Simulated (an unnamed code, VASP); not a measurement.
# Two plane-wave programs on Ir3O

```
CELL_PARAMETERS angstrom
5.39701 0.00000 0.00000
-2.69851 4.67395 0.00000
0.00000 0.00000 4.46784
ATOMIC_POSITIONS crystal
Ir 0.00000 0.72401 0.50000
Ir 0.00000 0.27599 0.00000
Ir 0.72401 0.72401 0.00000
Ir 0.72401 0.00000 0.50000
Ir 0.27599 0.27599 0.50000
Ir 0.27599 0.00000 0.00000
O 0.66667 0.33333 0.75000
O 0.33333 0.66667 0.25000
```

Alike in both runs: functional PBE; k mesh 6 × 6 × 4; occupations gaussian, width 0.1 eV; no spin polarisation.

The unnamed code relaxed the structure, and its values are those at the end. VASP's run is a single point on that final structure, the one shown.

|  | VASP | unnamed code |
| --- | --- | --- |
| version | VASP 6.6.1 | unnamed code |
| potentials or method | VASP PAW PBE potentials, release 64 (Ir, O) | scalar-relativistic, plane waves, PAW |
| plane-wave cutoff (eV) | 520 | 420 |
| valence electrons in the cell | 66 | 114 |

|  | VASP | unnamed code | unnamed code less VASP |
| --- | --- | --- | --- |
| gap on the k mesh at the Fermi level (eV) | none | none | - |
| pressure (GPa) | 0.7 | 0.2 | -0.55 |
| rms of the force components (eV/Å) | 0.027 | 0.004 | -0.0230 |

A gap of «none» marks a metal or a gap that the smearing closes. With one functional, cell and mesh, what is left measures potentials, basis and numerics. VASP's potentials hold 66 valence electrons a cell and the unnamed code's 114, so a difference there can come from the potentials and not from the codes.

Neither program's run includes spin-orbit coupling.

Time and hardware:

|  | unnamed code | VASP |
| --- | --- | --- |
| wall time | 51 s | not given |
| run on | 2 threads | 1 core |
| processor | AMD EPYC 7R43 (Zen 3) | Intel Xeon 6975P-C (Granite Rapids) |
| launch command | `dft run input.yaml --threads 2 --pin off --max-ram 5120MiB --backend cpu --events-out ev --progress --plain --runs-dir out` | `mpirun -np 1 vasp_std > vasp.out` |

Each run was timed once on a host shared with other jobs, which can slow it. The unnamed code's time covers its whole relaxation, of 10 steps. The unnamed code was a development build. These times show the scale of the cost.
